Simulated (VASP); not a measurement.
Input of a VASP 6.6.1 run:

Contents of INCAR:

```
SYSTEM = MgO
PREC = Accurate ; ENCUT = 520
EDIFF = 1E-6 ; ISMEAR = 0
SIGMA = 0.05 ; LREAL = .False.
LASPH = .True. ; NELM = 60
ALGO = Normal ; ISIF = 2
LWAVE = .False. ; LCHARG = .False.
GGA = PS ; ISYM = 0
NBANDS = 36
```

KPOINTS

```
Automatic mesh
0
Gamma
  9 9 2
  0 0 0
```

The input POSCAR:

```
MgO
1.0
    2.1351500000     -2.1351500000      0.0000000000
    2.1351500000      0.0000000000     -2.1351500000
    9.9640333333      7.8288833333      7.8288833333
Mg O
6 6
Direct
    0.6527777778      0.6527777778      0.0416666667
   -0.2916666667     -0.2916666667      0.8750000000
    0.2638888889      0.2638888889      0.2083333333
    0.4861111111      0.4861111111      0.5416666667
   -0.1250000000     -0.1250000000      0.3750000000
    0.0972222222      0.0972222222      0.7083333333
    0.5694444444      0.5694444444      0.2916666667
   -0.0416666667     -0.0416666667      0.1250000000
    0.1805555556      0.1805555556      0.4583333333
    0.4027777778      0.4027777778      0.7916666667
    0.7916666667      0.7916666667      0.6250000000
    0.0138888889      0.0138888889      0.9583333333
```

Potentials or basis: VASP PAW PBE potentials, release 64 (Mg, O).

Run with:

```console
$ cat potpaw_PBE.64/Mg/POTCAR potpaw_PBE.64/O/POTCAR > POTCAR
$ mpirun -np 1 vasp_std > vasp.out
```

Q: What does it give for the pressure?

A: -4.7 GPa.

Q: Predict the largest force.

A: 1.272 eV/Å.

Q: Predict the band gap on the k mesh.

A: 3.81 eV.

Stress tensor (GPa, compression positive):
```
-4.74  3.38  3.38
 3.38 -4.74  3.38
 3.38  3.38 -4.74
```

Caveat: the cell differs from its parent crystal (the part above a cut slid along it); the cell stands under tension; the PAW data sets were made with another functional, which shifts forces and pressure a little. A k mesh can miss the band edges.

The PBEsol single point behind this (12 atoms in its input) took 7.6 min of wall time on one MPI rank of Intel Xeon 8259CL. The host was shared with other jobs.
